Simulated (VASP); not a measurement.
Set up this calculation in VASP 6.6.1, as the native input.

- Task: electric field gradients
- Functional: PBE
- Potentials or basis: VASP PAW PBE potentials, release 64 (Be, H, O)
- Cutoff: 520 eV
- k mesh: 5 × 5 × 3
- Occupations: fermi-dirac, width 0.02 eV
- Spin: no spin polarisation
- Dipole correction: no
- Further INCAR settings: LREAL = Auto; ALGO = Fast; EDIFF = 1e-08; NBANDS = 48

The structure of BeH2O2 lies in POSCAR:

```
BeH2O2
1.0
    4.5336000000      0.0000000000      0.0000000000
    0.0000000000      4.6255000000      0.0000000000
    0.0000000000      0.0000000000      7.0384000000
Be H O
4 8 8
Direct
    0.0302000000      0.7077000000      0.6261000000
    0.4698000000      0.2923000000      0.1261000000
    0.5302000000      0.7923000000      0.3739000000
    0.9698000000      0.2077000000      0.8739000000
    0.2670000000      0.0960000000      0.5983000000
    0.2330000000      0.9040000000      0.0983000000
    0.7670000000      0.4040000000      0.4017000000
    0.7330000000      0.5960000000      0.9017000000
    0.3520000000      0.4340000000      0.7780000000
    0.1480000000      0.5660000000      0.2780000000
    0.8520000000      0.0660000000      0.2220000000
    0.6480000000      0.9340000000      0.7220000000
    0.1930000000      0.1040000000      0.0413000000
    0.3070000000      0.8960000000      0.5413000000
    0.6930000000      0.3960000000      0.9587000000
    0.8070000000      0.6040000000      0.4587000000
    0.1520000000      0.4240000000      0.7294000000
    0.3480000000      0.5760000000      0.2294000000
    0.6520000000      0.0760000000      0.2706000000
    0.8480000000      0.9240000000      0.7706000000
```

The input as run:

INCAR

```
  ALGO = Fast
  EDIFF = 1E-8
  ENCUT = 520
  GGA = PE
  ISIF = 2
  ISMEAR = -1
  LASPH = T
  LCHARG = F
  LEFG = T
  LREAL = Auto
  LWAVE = F
  NBANDS = 48
  NELM = 100
  PREC = Accurate
  SIGMA = 0.02
```

KPOINTS

```
k-points
0
Gamma
  5 5 3
```

Potentials or basis: VASP PAW PBE potentials, release 64 (Be, H, O).

Run with:

```bash
$ cat potpaw_PBE.64/Be/POTCAR potpaw_PBE.64/H/POTCAR potpaw_PBE.64/O/POTCAR > POTCAR
$ mpirun -np 1 vasp_std > vasp.out
```

Results of the run:

The pressure is 1.5 GPa. The largest force is 1.714 eV/Å and the band gap on the k mesh is 5.29 eV. The largest electric field gradient by atom is Be -1.2; H +25.3, +40.1 (each value once); O +114.1, +105.5 (each value once) V/Å².

Caveat: without QUAD_EFG the Cq values of the log hold for a quadrupole moment of 1 mb, not for the nuclei; an odd mesh through Γ misses points on the zone boundary, where band edges can lie; forces of over 1 eV/Å act on the atoms, so gaps and moduli don't describe the material at rest.

Run time: 2.3 min on 1 thread of AMD EPYC 9R14 (Zen 4), with other jobs on the host, peak memory 0.26 GiB.
